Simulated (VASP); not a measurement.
Input of a VASP 6.6.1 run:

Contents of INCAR:

```
SYSTEM = AlN
PREC = Accurate
ENCUT = 600
EDIFF = 1E-6
ISMEAR = 0
SIGMA = 0.02
LREAL = .FALSE.
LASPH = .TRUE.
NELM = 120
ALGO = Normal
ISIF = 2
LWAVE = .FALSE.
LCHARG = .TRUE.
LELF = .TRUE.
LVHAR = .TRUE.
NBANDS = 16
GGA_COMPAT = .FALSE.
```

The input KPOINTS:

```
regular mesh
0
G
  9 9 6
  0 0 0
```

Contents of POSCAR:

```
AlN
1.0
    3.0133758501      0.0000000000      0.0000000000
   -1.5066879251      2.6096600374      0.0000000000
    0.0000000000      0.0000000000      4.7864967768
Al N
2 2
Direct
    0.3333333333      0.6666666667     -0.0021108802
    0.6666666667      0.3333333333      0.4978891198
    0.3333333333      0.6666666667      0.3821108802
    0.6666666667      0.3333333333      0.8821108802
```

Potentials or basis: VASP PAW LDA potentials, release 64 (Al, N).

The run is started by

```bash
$ cat potpaw_LDA.64/Al/POTCAR potpaw_LDA.64/N/POTCAR > POTCAR
$ mpirun -np 1 vasp_std > vasp.out
```

Problem. Predict the band gap on the k mesh.

Solution. 4.91 eV (least direct gap 5.12 eV).

Problem. Estimate the pressure.

Solution. 20.9 GPa.

Caveat: the cell stands under pressure. LDA gaps usually lie below the measured ones, often by a third to a half.

Time and hardware: the LDA single point behind this (4 atoms in its input) took 34 s of wall time on one MPI rank of Intel Xeon 8481C. The host was shared, so the time is rough.
